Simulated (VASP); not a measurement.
# C2H4 in VASP: notebook

Aim: see how the results for C2H4 move with the level of theory and the settings. Levels: revPBE+D3(BJ), PBEsol, LDA. Tasks: single point.

All numbers are computed with VASP 6.6.1; they aren't measurements. Logs are shortened: lines on timing, memory, paths and dates and some standing lists are left out, and cuts for length are marked.

## 1. The cell of the first run

The cell holds a molecule in a box, 6 atoms: a = 13.015 Å, b = 13.515 Å, c = 14.015 Å, α = 90.00°, β = 90.00°, γ = 90.00°.

## 2. Single point, revPBE+D3(BJ)

INCAR reads:

```
PREC = Accurate ; ENCUT = 520
EDIFF = 1E-6 ; ISMEAR = 0
SIGMA = 0.005 ; LREAL = False
LASPH = True ; NELM = 120
ALGO = Normal ; ISIF = 2
LWAVE = False ; LCHARG = False
GGA = RE ; IVDW = 12
NBANDS = 15 ; GGA_COMPAT = False
NELMDL = -8
```

KPOINTS reads:

```
Automatic mesh
0
Gamma
  1 1 1
```

POSCAR reads:

```
H2C
1.0
   13.0146151263      0.0000000000      0.0000000000
    0.0000000000     13.5146151263      0.0000000000
    0.0000000000      0.0000000000     14.0146151263
C H
2 4
Direct
    0.5464101196      0.4883925039      0.4819568690
    0.4585359963      0.5218729009      0.5191474641
    0.5672575026      0.4102289316      0.4849670657
    0.6010520079      0.5377914572      0.4470126877
    0.4376945962      0.6000349131      0.5161640990
    0.4039415274      0.4724818433      0.5541580144
```

Potentials or basis: VASP PAW PBE potentials, release 64 (C, H).

On the command line:

```
> cat potpaw_PBE.64/C/POTCAR potpaw_PBE.64/H/POTCAR > POTCAR
> mpirun -np 1 vasp_gam > vasp.out
```

OUTCAR:

```text
PREC = Accurate
   ENCUT = 520
   EDIFF = 1E-6
   ISMEAR = 0
   LREAL = False
   LASPH = True
   NELM = 120
   ISIF = 2
   GGA = RE
   IVDW = 12
   NELMDL = -8
 IVDW          = 12

 ion  position               nearest neighbor table
   1  0.546  0.488  0.482-   4 1.09   3 1.09   2 1.34
   2  0.459  0.522  0.519-   6 1.09   5 1.09   1 1.34
   3  0.567  0.410  0.485-   1 1.09
   4  0.601  0.538  0.447-   1 1.09
   5  0.438  0.600  0.516-   2 1.09
   6  0.404  0.472  0.554-   2 1.09

  LATTYP: Found a simple orthorhombic cell.
 ALAT       =    13.0146151263
 B/A-ratio  =     1.0384183470
 C/A-ratio  =     1.0768366940

  Lattice vectors:

 A1 = (  13.0146151263,   0.0000000000,   0.0000000000)
 A2 = (   0.0000000000,  13.5146151263,   0.0000000000)
 A3 = (   0.0000000000,   0.0000000000,  14.0146151263)

Analysis of symmetry for initial positions (statically):
=====================================================================
 Subroutine PRICEL returns:
 Original cell was already a primitive cell.

 Routine SETGRP: Setting up the symmetry group for a
 simple orthorhombic supercell.

 Subroutine GETGRP returns: Found  1 space group operations
 (whereof  1 operations were pure point group operations)
 out of a pool of  8 trial point group operations.

The static configuration has the point symmetry C_1 .

Analysis of symmetry for dynamics (positions and initial velocities):
=====================================================================
 Subroutine PRICEL returns:
 Original cell was already a primitive cell.

 Routine SETGRP: Setting up the symmetry group for a
 simple orthorhombic supercell.

 Subroutine GETGRP returns: Found  1 space group operations
 (whereof  1 operations were pure point group operations)
 out of a pool of  8 trial point group operations.

The dynamic configuration has the point symmetry C_1 .

 Subroutine INISYM returns: Found  1 space group operations
 (whereof  1 operations are pure point group operations),
 and found     1 'primitive' translations

----------------------------------------------------------------------------------------

                                     Primitive cell

  volume of cell :    2464.9958

  direct lattice vectors                    reciprocal lattice vectors
    13.014615126  0.000000000  0.000000000     0.076836694  0.000000000  0.000000000
     0.000000000 13.514615126  0.000000000     0.000000000  0.073993968  0.000000000
     0.000000000  0.000000000 14.014615126     0.000000000  0.000000000  0.071354082

  length of vectors
    13.014615126 13.514615126 14.014615126     0.076836694  0.073993968  0.071354082

  position of ions in fractional coordinates (direct lattice)
     0.546410120  0.488392504  0.481956869
     0.458535996  0.521872901  0.519147464
     0.567257503  0.410228932  0.484967066
     0.601052008  0.537791457  0.447012688
     0.437694596  0.600034913  0.516164099
     0.403941527  0.472481843  0.554158014

  ion indices of the primitive-cell ions
   primitive index   ion index
                 1           1
                 2           2
                 3           3
                 4           4
                 5           5
                 6           6

----------------------------------------------------------------------------------------

 KPOINTS: Automatic mesh

Automatic generation of k-mesh.
 Grid dimensions read from file:
 generate k-points for:    1    1    1

 Generating k-lattice:

  Cartesian coordinates                     Fractional coordinates (reciprocal lattice)
     0.076836694  0.000000000  0.000000000     1.000000000  0.000000000  0.000000000
     0.000000000  0.073993968  0.000000000     0.000000000  1.000000000  0.000000000
     0.000000000  0.000000000  0.071354082     0.000000000  0.000000000  1.000000000

  Length of vectors
     0.076836694  0.073993968  0.071354082

  Shift w.r.t. Gamma in fractional coordinates (k-lattice)
     0.000000000  0.000000000  0.000000000

 Subroutine IBZKPT returns following result:
 ===========================================

 Found      1 irreducible k-points:

 Following reciprocal coordinates:
            Coordinates               Weight
  0.000000  0.000000  0.000000      1.000000
   k-points           NKPTS =      1   k-points in BZ     NKDIM =      1   number of bands    NBANDS=     15
   number of dos      NEDOS =    301   number of ions     NIONS =      6
   total plane-waves  NPLWV = ******
   dimension x,y,z NGX =    98 NGY =  108 NGZ =  108
   dimension x,y,z NGXF=   196 NGYF=  216 NGZF=  216
   ions per type =               2   4
   NGX,Y,Z   is equivalent  to a cutoff of  12.52, 13.29, 12.81 a.u.
   NGXF,Y,Z  is equivalent  to a cutoff of  25.04, 26.57, 25.62 a.u.
 SYSTEM =  unknown system
   PREC   = accura    normal or accurate (medium, high low for compatibility)
   ISTART =      0    job   : 0-new  1-cont  2-samecut
   ICHARG =      2    charge: 1-file 2-atom 10-const
   ISPIN  =      1    spin polarized calculation?
   LNONCOLLINEAR =      F non collinear calculations
   LSORBIT =      F    spin-orbit coupling
   LASPH  =      T    aspherical Exc in radial PAW
   ENCUT  =  520.0 eV  38.22 Ry    6.18 a.u.  24.20 25.13 26.06*2*pi/ulx,y,z
   NELM   =    120;   NELMIN=  2; NELMDL= -8     # of ELM steps
   EDIFF  = 0.1E-05   stopping-criterion for ELM
   LREAL  =      F    real-space projection
   EDIFFG = 0.1E-04   stopping-criterion for IOM
   NSW    =      0    number of steps for IOM
   IBRION =     -1    ionic relax: 0-MD 1-quasi-New 2-CG
   NFREE  =      0    steps in history (QN), initial steepest desc. (CG)
   ISIF   =      2    stress and relaxation
   ISYM   =      2    0-nonsym 1-usesym 2-fastsym
   POTIM  = 0.5000    time-step for ionic-motion
   TEBEG  =    0.0;   TEEND  =   0.0 temperature during run
   PSTRESS=    0.0 pullay stress
   NELECT =      12.0000    total number of electrons
   NUPDOWN=      -1.0000    fix difference up-down
   EMIN   =  10.00;   EMAX   =-10.00  energy-range for DOS
   EFERMI =   0.00;   METHOD = LEGACY
   ISMEAR =     0;   SIGMA  =   0.01  broadening in eV -4-tet -1-fermi 0-gaus
   EFERMI_NEDOS =   21; number of points for ismear=-14 and -15
   IALGO  =     38    algorithm
   IMIX   =      4    mixing-type and parameters
     AMIX     =   0.40;   BMIX     =  1.00
     AMIX_MAG =   1.60;   BMIX_MAG =  1.00
  volume/ion in A,a.u.               =     410.83      2772.44
  Fermi-wavevector in a.u.,A,eV,Ry     =   0.277458  0.524319  1.047413  0.076983
  Thomas-Fermi vector in A             =   1.123187
   LORBIT       =      0    0 simple, 1 ext, 2 COOP (PROOUT), +10 PAW based schemes
   GGA     = RE    functional components
   LHFCALC =     F    Hartree Fock is set to
   AEXX    =    0.0000 exact exchange contribution
   IVDW    =    12    specifies the selected vdW correction
   LEPSILON=     F    determine dielectric tensor
   LRPA    =     F    only Hartree local field effects (RPA)
 non-spin polarized calculation
 Gauss-broadening in eV      SIGMA  =   0.01
  energy-cutoff  :      520.00
  volume of cell :     2465.00
 maximum number of plane-waves:     33220
 NGX is ok and might be reduce to    98

 number of electron      11.9999998 magnetization

 Free energy of the ion-electron system (eV)
  ---------------------------------------------------
  ext. energy  EPLUGINS =         0.00000000
  ---------------------------------------------------
  free energy    TOTEN  =       -31.74209886 eV

  energy without entropy =      -31.74209886  energy(sigma->0) =      -31.74209886

 E-fermi :  -6.5497     XC(G=0):  -0.4244

 val. band max:       -6.6118511903   @ k =   0.0000   0.0000   0.0000
 cond. band min:      -0.9603290550   @ k =   0.0000   0.0000   0.0000
 fundamental gap:      5.6515221353
 Fermi energy:        -6.5496659067

 k-point     1 :       0.0000    0.0000    0.0000
  band No.  band energies     occupation
      1     -18.7077      2.00000
      2     -14.1480      2.00000
      3     -11.3254      2.00000
      4     -10.0561      2.00000
      5      -8.4211      2.00000
      6      -6.6119      2.00000
      7      -0.9603      0.00000
      8      -0.4079      0.00000
      9       0.2469      0.00000
     10       0.2885      0.00000
     11       0.4278      0.00000
     12       0.5398      0.00000
     13       0.6998      0.00000
     14       0.7563      0.00000
     15       1.1936      0.00000

------------------------ aborting loop because EDIFF is reached ----------------------------------------

 Edisp (eV)   -0.17717

 E8    (eV) :    -0.1016

  FORCE on cell =-STRESS in cart. coord.  units (eV):
  Direction    XX          YY          ZZ          XY          YZ          ZX
  --------------------------------------------------------------------------------------
  -------------------------------------------------------------------------------------
  Total       0.00446    -0.02023    -0.05007    -0.01862     0.00148    -0.03503
  in kB       0.00290    -0.01315    -0.03254    -0.01210     0.00096    -0.02277
  external pressure =       -0.01 kB  Pullay stress =        0.00 kB

 VOLUME and BASIS-vectors are now :
 -----------------------------------------------------------------------------
  energy-cutoff  :      520.00
  volume of cell :     2465.00
      direct lattice vectors                 reciprocal lattice vectors
    13.014615126  0.000000000  0.000000000     0.076836694  0.000000000  0.000000000
     0.000000000 13.514615126  0.000000000     0.000000000  0.073993968  0.000000000
     0.000000000  0.000000000 14.014615126     0.000000000  0.000000000  0.071354082

 POSITION                                       TOTAL-FORCE (eV/Angst)
 -----------------------------------------------------------------------------------
      7.11132      6.60044      6.75444         0.034458     -0.013951     -0.015578
      5.96767      7.05291      7.27565        -0.031126      0.013760      0.018635
      7.38264      5.54409      6.79663         0.005409     -0.015747      0.000307
      7.82246      7.26804      6.26471         0.010629      0.009203     -0.008856
      5.69643      8.10924      7.23384        -0.005868      0.017537     -0.001046
      5.25714      6.38541      7.76631        -0.013502     -0.010803      0.006538
 -----------------------------------------------------------------------------------
    total drift:                               -0.000057      0.000195      0.000134

  FREE ENERGIE OF THE ION-ELECTRON SYSTEM (eV)
  ---------------------------------------------------
  free  energy   TOTEN  =       -31.9192640998 eV

  energy  without entropy=      -31.9192640998  energy(sigma->0) =      -31.91926410
```

Wall time 3 min (1 thread of Intel Xeon 8481C, shared host); peak memory 1.6 GiB.

What came out:

| Item | Value |
| --- | --- |
| Free energy | -31.9193 eV |
| Largest force | 0.040 eV/Å |
| Gap between the frontier levels | 5.65 eV |
| Dispersion energy per atom | -0.030 eV |

Forces in eV/Å, atoms in the order of the input:
```
C    0.034 -0.014 -0.016
C   -0.031  0.014  0.019
H    0.005 -0.016  0.000
H    0.011  0.009 -0.009
H   -0.006  0.018 -0.001
H   -0.014 -0.011  0.007
```

Levels at points of the mesh, in eV from the valence-band top:
| k point | band 3 | band 4 | band 5 | band 6 | band 7 | band 8 | band 9 | band 10 |
| --- | --- | --- | --- | --- | --- | --- | --- | --- |
| (0.00, 0.00, 0.00) | -4.71 | -3.44 | -1.81 | 0.00 | 5.65 | 6.20 | 6.86 | 6.90 |

Caveat: the PAW data sets were made with another functional, which shifts forces and pressure a little.

## 3. Single point, PBEsol

INCAR reads:

```
ALGO = Normal ; EDIFF = 1E-6
ENCUT = 520 ; GGA = PS
GGA_COMPAT = False ; ISIF = 2
ISMEAR = 0 ; LASPH = True
LCHARG = True ; LELF = True
LREAL = False ; LVHAR = True
LWAVE = False ; NBANDS = 15
NELM = 120 ; NELMDL = -8
PREC = Accurate ; SIGMA = 0.005
```

KPOINTS reads:

```
k-points
0
Gamma
  1 1 1
```

POSCAR reads:

```
H2C
1.0
   13.0146151263      0.0000000000      0.0000000000
    0.0000000000     13.5146151263      0.0000000000
    0.0000000000      0.0000000000     14.0146151263
C H
2 4
Direct
    0.5462908800      0.4884441000      0.4820157500
    0.4586742100      0.5218309500      0.5191144900
    0.5671069600      0.4103118100      0.4850322600
    0.6008919400      0.5378203600      0.4470668600
    0.4378347500      0.5999584800      0.5161093500
    0.4040930100      0.4724368500      0.5540674900
```

Potentials or basis: VASP PAW PBE potentials, release 64 (C, H).

On the command line:

```
> cat potpaw_PBE.64/C/POTCAR potpaw_PBE.64/H/POTCAR > POTCAR
> mpirun -np 1 vasp_gam > vasp.out
```

Run time: 5 min. Hardware: 1 thread of Intel Xeon 8481C, shared host; peak memory 1.6 GiB.

Results (log left out):

```
Free energy                     : -32.1617 eV
Largest force                   : 0.177 eV/Å
Gap between the frontier levels : 5.69 eV
```

Forces in eV/Å, atoms in the order of the input:
```
C   -0.151  0.059  0.069
C    0.151 -0.060 -0.069
H    0.025 -0.124  0.009
H    0.077  0.084 -0.055
H   -0.024  0.124 -0.009
H   -0.077 -0.084  0.055
```

Levels at points of the mesh, in eV from the valence-band top:
| k point | band 2 | band 3 | band 4 | band 5 | band 6 | band 7 | band 8 | band 9 | band 10 | band 11 |
| --- | --- | --- | --- | --- | --- | --- | --- | --- | --- | --- |
| (0.00, 0.00, 0.00) | -7.35 | -4.62 | -3.35 | -1.61 | 0.00 | 5.69 | 6.40 | 7.08 | 7.10 | 7.15 |

Caveat: the PAW data sets were made with another functional, which shifts forces and pressure a little.

(Continued in part 2 of 2.)
